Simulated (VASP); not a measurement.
Hf2SnSe6, 9 atoms in the cell. The structure is trigonal, space group R-3 (No. 148). Conventional cell: a = 6.651 Å, b = 6.651 Å, c = 18.549 Å, α = 90.00°, β = 90.00°, γ = 120.00°. Hf (site symmetry 3) has 6 Se at 2.70 Å within 3.6 Å. Sn (site symmetry -3) has 6 Se at 2.70 Å within 3.6 Å. Se (site symmetry 1) has 2 Hf at 2.70 Å and 1 Sn at 2.70 Å within 3.6 Å. 

- Program: VASP 6.6.1
- Task: single point
- Functional: PBE
- Potentials or basis: VASP PAW PBE potentials, release 64 (Hf_pv, Sn_d, Se)
- Cutoff: 500 eV
- k mesh: 3 × 3 × 3
- Occupations: gaussian, width 0.1 eV
- Spin: no spin polarisation
- Dipole correction: no
- Further INCAR settings: ALGO = Normal; EDIFF = 1e-06; NBANDS = 45

Potentials or basis: VASP PAW PBE potentials, release 64 (Hf_pv, Sn_d, Se).

The run is started by

```sh
$ cat potpaw_PBE.64/Hf_pv/POTCAR potpaw_PBE.64/Sn_d/POTCAR potpaw_PBE.64/Se/POTCAR > POTCAR
$ mpirun -np 1 vasp_std > vasp.out
```

Hardware: 1 thread of Intel Xeon 8481C (shared host).

Question: Estimate the wall time of this run.

Answer: It took 110 s on 1 thread of Intel Xeon 8481C, on a shared host, peak memory 0.41 GiB. Counts: scf iterations 14, k points 6.
